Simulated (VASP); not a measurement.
Input of a VASP 6.6.1 run:

The input INCAR:

```
ALGO     = Fast           # electronic algorithm
EDIFF    = 1E-6           # SCF threshold, eV
ENCUT    = 520            # plane-wave cutoff, eV
GGA      = PE             # functional
ISIF     = 2              # what is computed and relaxed
ISMEAR   = 0              # smearing method
IVDW     = 12             # dispersion correction
LASPH    = T              # aspherical terms in the spheres
LCHARG   = T              # write CHGCAR
LELF     = T              # ELF
LREAL    = F              # projectors in reciprocal space
LVHAR    = T            
LWAVE    = F              # write WAVECAR
NBANDS   = 18             # bands
NELM     = 80             # most SCF steps
PREC     = Accurate       # precision mode
SIGMA    = 0.15           # smearing width, eV
```

The input KPOINTS:

```
k-points
0
Gamma
  24 24 5
```

POSCAR

```
Al
1.0
    1.9913628294     -1.9913628294      0.0000000000
    1.9913628294      0.0000000000     -1.9913628294
   11.4295529326     11.4295529326     11.4295529326
Al
6
Direct
    0.6666666667      0.6666666667      0.0580648129
    0.0000000000      0.0000000000      0.6388290945
    0.3333333333      0.3333333333      0.1742176692
    0.6666666667      0.6666666667      0.4065233818
    0.0000000000      0.0000000000      0.2903705255
    0.3333333333      0.3333333333      0.5226762382
```

Potentials or basis: VASP PAW PBE potentials, release 64 (Al).

The run is started by

```sh
$ cat potpaw_PBE.64/Al/POTCAR > POTCAR
$ mpirun -np 1 vasp_std > vasp.out
```

Problem. What does it give for the band gap on the k mesh?

Solution. Zero (bands 9 and 10 overlap by 3.31 eV).

Problem. What does it give for the dispersion energy per atom?

Solution. -0.295 eV.

Forces on the atoms (eV/Å):
```
Al  -0.082 -0.082 -0.082
Al   0.082  0.082  0.082
Al   0.069  0.069  0.069
Al   0.024  0.024  0.024
Al  -0.024 -0.024 -0.024
Al  -0.069 -0.069 -0.069
```

Caveat: the cell differs from its parent crystal (the distance across one plane changed); there is no dipole correction, which matters where the two faces differ.

Timing: the PBE+D3(BJ) single point behind this (6 atoms in its input) took 25 min of wall time on one MPI rank of AMD EPYC 7R13. The host was shared, so the time is rough.
